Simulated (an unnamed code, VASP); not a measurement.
**One calculation of H, two programs**

```xyz
2
Lattice="5.6985 0.0000 0.0000 -2.8493 4.9351 0.0000 0.0000 0.0000 4.4233" Properties=species:S:1:pos:R:3 pbc="T T T"
H     0.0000    3.2900    1.1058
H     2.8493    1.6450    3.3175
```

Alike in both runs: task single point; functional PBE; k mesh 6 × 6 × 6; occupations gaussian, width 0.05 eV; collinear spin.

```csv
,VASP,unnamed code
version,VASP 6.6.1,unnamed code
potentials or method,"VASP PAW PBE potentials, release 64 (H)","scalar-relativistic, plane waves, PAW"
plane-wave cutoff (eV),520,520
valence electrons in the cell,2,2
```

VASP gave:

```
gap on the k mesh at the Fermi level (eV)                     : 6.82
least direct gap on the mesh (eV)                             : 7.19
pressure (GPa)                                                : 0.0
net moment per atom (μB)                                      : 1.00
size of the moment on the site where the two differ most (μB) : 0.38
```

Q: Which values does the unnamed code return?

A: gap on the k mesh at the Fermi level (eV): 6.58; least direct gap on the mesh (eV): 6.58; pressure (GPa): 0.0; net moment per atom (μB): 1.00; size of the moment on the site where the two differ most (μB): 0.96.

Site moments also hang on the region over which each program counts them. The unnamed code's warnings: band edge not confirmed under output density, nearly empty spin channel levels not settled.

How long it took:

- unnamed code: 13 s of wall time on 1 thread of an Arm Neoverse V1, started by `dft run input.yaml --threads 1 --pin off --max-ram 2048MiB --backend cpu --events-out ev --progress --plain --runs-dir out`.

Each run was timed once on a shared host, so it is rough. A run may also have computed things that aren't shown. The unnamed code was a development build. These times show the scale of the cost.
